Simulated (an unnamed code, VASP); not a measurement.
ZrSi2 in VASP and in the unnamed code

```
CELL_PARAMETERS angstrom
4.05439 -2.29918 0.00000
4.05439 2.29918 0.00000
0.00000 0.00000 4.47790
ATOMIC_POSITIONS crystal
Zr 0.78000 0.22000 0.75000
Zr 0.22000 0.78000 0.25000
Si 0.89000 0.45000 0.25000
Si 0.55000 0.11000 0.25000
Si 0.45000 0.89000 0.75000
Si 0.11000 0.55000 0.75000
```

Change from the starting cell: species swapped into the VAu2 type (Cmcm, No. 63).

Alike in both runs: task relaxation of cell and atoms; functional PBE; k mesh 4 × 4 × 4; occupations gaussian, width 0.2 eV; no spin polarisation.

|  | VASP | unnamed code |
| --- | --- | --- |
| version | VASP 6.6.1 | unnamed code |
| potentials or method | VASP PAW PBE potentials, release 64 (Zr_sv, Si) | scalar-relativistic, plane waves, PAW |
| plane-wave cutoff (eV) | 600 | 420 |
| valence electrons in the cell | 40 | 40 |

```csv
,VASP,unnamed code,unnamed code less VASP
"gap on the k mesh at the Fermi level, each at its own relaxed structure (eV)",none,none,-
relaxed volume (Å³/atom),16.48,16.46,-0.016
relaxed length of the cell vector where the two differ most in proportion (Å),4.626,4.643,+0.0169
```

A gap of «none» marks a metal or a gap that the smearing closes.

The k mesh is coarse, so the values compare programs but aren't converged. Noted on VASP's run: the volume moved by over 15 %.

How long it took:

|  | VASP | unnamed code |
| --- | --- | --- |
| wall time | not given | 17 s |
| run on | 1 core | 1 thread |
| processor | AMD EPYC 7R13 (Zen 3) | Arm Neoverse V2 |
| launch command | `mpirun -np 1 vasp_std > vasp.out` | `dft run input.yaml --threads 1 --pin off --max-ram 2560MiB --backend cpu --events-out ev --progress --plain --runs-dir out` |

Each time is that of a single run on a host shared with other jobs, which can slow it. The unnamed code's time covers its whole relaxation, of 7 steps. The unnamed code was a development build.
